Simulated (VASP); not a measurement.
Crystal: Rb3Zn2.

```xyz
5
Lattice="5.3588 0.0000 0.0000 0.0000 5.3588 0.0000 0.0000 0.0000 5.3588" Properties=species:S:1:pos:R:3 pbc="T T T"
Rb    2.6794    0.0000    0.0000
Rb    0.0000    2.6794    0.0000
Rb    0.0000    0.0000    2.6794
Zn    2.6794    2.6794    2.6794
Zn    0.0000    0.0000    0.0000
```

The cell was generated, and may not be a known phase.

| Property | Result |
| --- | --- |
| Program | VASP 6.6.1 |
| Task | relaxation of cell and atoms |
| Functional | PBE |
| Potentials or basis | VASP PAW PBE potentials, release 64 (Rb_sv, Zn) |
| Cutoff | 500 eV |
| k mesh | 3 × 3 × 3 |
| Occupations | gaussian, width 0.2 eV |
| Spin | no spin polarisation |

At the start: pressure 13.8 GPa; volume 30.78 Å³/atom.

Question: Where does the relaxation end?

Answer: Over 5 steps the energy falls by 785.6 meV/atom and the volume is 66.50 Å³/atom (+116.1 %); space group Pm-3m (No. 221, to 0.1 Å) before and after.

Step by step:
| step | energy change (eV) | largest force (eV/Å) | pressure (GPa) | volume (Å³) |
| --- | --- | --- | --- | --- |
| 1 | 0.0000 | 0.0000 | 13.79 | 153.89 |
| 2 | -3.1068 | 0.0000 | 3.45 | 220.75 |
| 3 | -3.7183 | 0.0000 | 1.25 | 265.39 |
| 4 | -3.8629 | 0.0000 | -0.47 | 371.93 |
| 5 | -3.9280 | 0.0000 | -0.05 | 332.49 |

Final structure:
```yaml
crystal:
  lattice:
    - [6.92775, 0.00000, 0.00000]
    - [0.00000, 6.92775, 0.00000]
    - [0.00000, 0.00000, 6.92775]
  atoms:
    - { symbol: Rb, position: [0.50000, 0.00000, 0.00000] }
    - { symbol: Rb, position: [0.00000, 0.50000, 0.00000] }
    - { symbol: Rb, position: [0.00000, 0.00000, 0.50000] }
    - { symbol: Zn, position: [0.50000, 0.50000, 0.50000] }
    - { symbol: Zn, position: [0.00000, 0.00000, 0.00000] }
```

Caveat: the k points lie up to 0.30 Å⁻¹ apart in the final cell, too coarse for converged energies and pressures of a metal; the volume moved by over 15 % at a fixed basis, so the end points are rough.

Time and hardware: the PBE cell relaxation behind this (5 atoms in its input) took 2.9 min of wall time on one MPI rank of Intel Xeon 8481C. The command was `mpirun -np 1 vasp_std > vasp.out`. The host was shared with other jobs.
